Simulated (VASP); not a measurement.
Cr:

```xyz
2
Lattice="2.8840 0.0000 0.0000 0.0000 2.8840 0.0000 0.0000 0.0000 2.8840" Properties=species:S:1:pos:R:3 pbc="T T T"
Cr    0.0000    0.0000    0.0000
Cr    1.4420    1.4420    1.4420
```

| Property | Result |
| --- | --- |
| Program | VASP 6.6.1 |
| Task | relaxation of volume and atoms at fixed shape |
| Functional | PBEsol |
| Potentials or basis | VASP PAW PBE potentials, release 64 (Cr_pv) |
| Cutoff | 600 eV |
| k mesh | 18 × 18 × 18 |
| Occupations | methfessel-paxton, width 0.1 eV |
| Spin | no spin polarisation |

At the start: pressure -18.3 GPa; volume 11.99 Å³/atom.

How do energy, volume and symmetry change on relaxing?

Over 4 steps the energy falls by 53.4 meV/atom and the volume is 11.12 Å³/atom (-7.3 %); space group Im-3m (No. 229, to 0.05 Å).

Step by step:
```tsv
step	energy change (eV)	largest force (eV/Å)	pressure (GPa)	volume (Å³)
1	0.0000	0.0000	-18.25	23.99
2	0.2525	0.0000	47.97	19.55
3	-0.1066	0.0000	-0.85	22.30
4	-0.1068	0.0000	-0.13	22.24
```

Final structure:
```
Cr
1.0
     2.81239    0.00000    0.00000
     0.00000    2.81239    0.00000
     0.00000    0.00000    2.81239
Cr
2
Direct
  0.00000 0.00000 0.00000
  0.50000 0.50000 0.50000
```

Caveat: the PAW data sets were made with another functional, which shifts forces and pressure a little; the run has no spin polarisation.

The PBEsol cell relaxation behind this (2 atoms in its input) needed 5.4 min of wall time on one MPI rank of AMD EPYC 7R43 (Zen 3). The command was `mpirun -np 1 vasp_std > vasp.out`. The host was shared with other jobs, which can slow a run.
